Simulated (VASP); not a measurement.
A run of VASP 6.6.1 is set up as follows.

File INCAR:

```
SYSTEM = Mg8HO8
  PREC = Accurate
  ENCUT = 520
  EDIFF = 1E-7
  ISMEAR = 0
  SIGMA = 0.05
  LREAL = Auto
  LASPH = .TRUE.
  NELM = 80
  ALGO = Normal
  ISIF = 2
  LWAVE = .FALSE.
  LCHARG = .FALSE.
  GGA = PS
  NELECT = 64.0
  NBANDS = 46
```

File KPOINTS:

```
Automatic mesh
0
G
  2 2 2
  0 0 0
```

The input POSCAR:

```
Mg8HO8
1.0
    0.0000000000      4.4080000000      4.4080000000
    4.4080000000      0.0000000000      4.4080000000
    4.4080000000      4.4080000000      0.0000000000
Mg O H
8 8 1
Direct
   -0.0045399274      0.0143069419     -0.0088250907
    0.0097126815      0.0099647232      0.4764694873
   -0.0118645644      0.5119004083     -0.0160387931
    0.0186502949      0.5301058303      0.4472995690
    0.4813529946      0.0099112976      0.0048194192
    0.4979639292      0.0090898367      0.4927756352
    0.4509208258      0.5314210526      0.0131653811
    0.4930399274      0.5146944192      0.4882318512
    0.2437421733      0.2664697142      0.2386316924
    0.2575615926      0.2551176270      0.7421160390
    0.2433136343      0.7663503857      0.2387918557
    0.2336624319      0.7685735027      0.7387783575
    0.7470832577      0.2545882486      0.2538262250
    0.7484191243      0.2882417196      0.7438195327
    0.7437207350      0.7684035844      0.2291667423
    0.7452689428      0.7271364564      0.7416414474
    0.7668043330      0.4323079628      0.7626997505
```

Potentials or basis: VASP PAW PBE potentials, release 64 (Mg, O, H).

Launch:

```bash
$ cat potpaw_PBE.64/Mg/POTCAR potpaw_PBE.64/O/POTCAR potpaw_PBE.64/H/POTCAR > POTCAR
$ mpirun -np 1 vasp_std > vasp.out
```

Problem. Predict the largest force.

Solution. 0.188 eV/Å.

Forces in eV/Å, atoms in the order of the input:
```
Mg   0.020  0.055  0.020
Mg  -0.012 -0.014  0.001
Mg  -0.007 -0.012 -0.003
Mg   0.036  0.031  0.081
Mg   0.001 -0.022 -0.014
Mg   0.027  0.028  0.021
Mg   0.075  0.038  0.027
Mg  -0.012 -0.046 -0.013
O    0.033 -0.005  0.031
O    0.019 -0.023  0.002
O    0.025 -0.005  0.028
O    0.011  0.019  0.010
O    0.000 -0.036  0.020
O   -0.091 -0.010 -0.098
O    0.009  0.014  0.005
O    0.001  0.007  0.011
H   -0.134 -0.019 -0.130
```

Caveat: the k points lie up to 0.62 Å⁻¹ apart; the cell carries a net charge on a neutralising background, which shifts energy and pressure; the PAW data sets were made with another functional, which shifts forces and pressure a little.

The PBEsol single point behind this (17 atoms in its input) took 3.2 min on one MPI rank of AMD EPYC 7R43 (Zen 3). The host was shared, so the time is rough.
